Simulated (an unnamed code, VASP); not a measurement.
## One calculation of ZrSe2, two programs

```
Se Zr
1.0
     3.70149    0.00000    0.00000
    -1.85075    3.20559    0.00000
     0.00000    0.00000   24.26000
Se Zr
2 1
Direct
  0.00000 0.00000 0.55570
  0.33333 0.66667 0.68887
  0.66667 0.33333 0.62219
```

Alike in both runs: task single point; functional PBE; k mesh 12 × 12 × 1; occupations gaussian, width 0.04 eV; non-collinear spin, spin-orbit coupling.

```csv
,VASP,unnamed code
version,VASP 6.6.1,unnamed code
potentials or method,"VASP PAW PBE potentials, release 64 (Se, Zr_sv), cutoff 400 eV","plane waves, PAW"
valence electrons in the cell,24,44
```

The unnamed code gave:

| Property | Result |
| --- | --- |
| rms of the force components (eV/Å) | 0.057 |
| net moment per atom (μB) | 0.00 |

**Question.** Which values does VASP return?

**Answer.** rms of the force components (eV/Å): 0.067; net moment per atom (μB): 0.00.

VASP's potentials hold 24 valence electrons a cell and the unnamed code's 44, so a difference there can come from the potentials and not from the codes.

Time and hardware:

- unnamed code: 68 s of wall time on 2 threads of an Arm Neoverse V1, started by `dft run input.yaml --threads 2 --pin off --max-ram 5120MiB --backend cpu --events-out ev --progress --plain --runs-dir out`.

Each run was timed once on a host shared with other jobs, which can slow it. A time includes anything else that the run computed. The unnamed code was a development build.
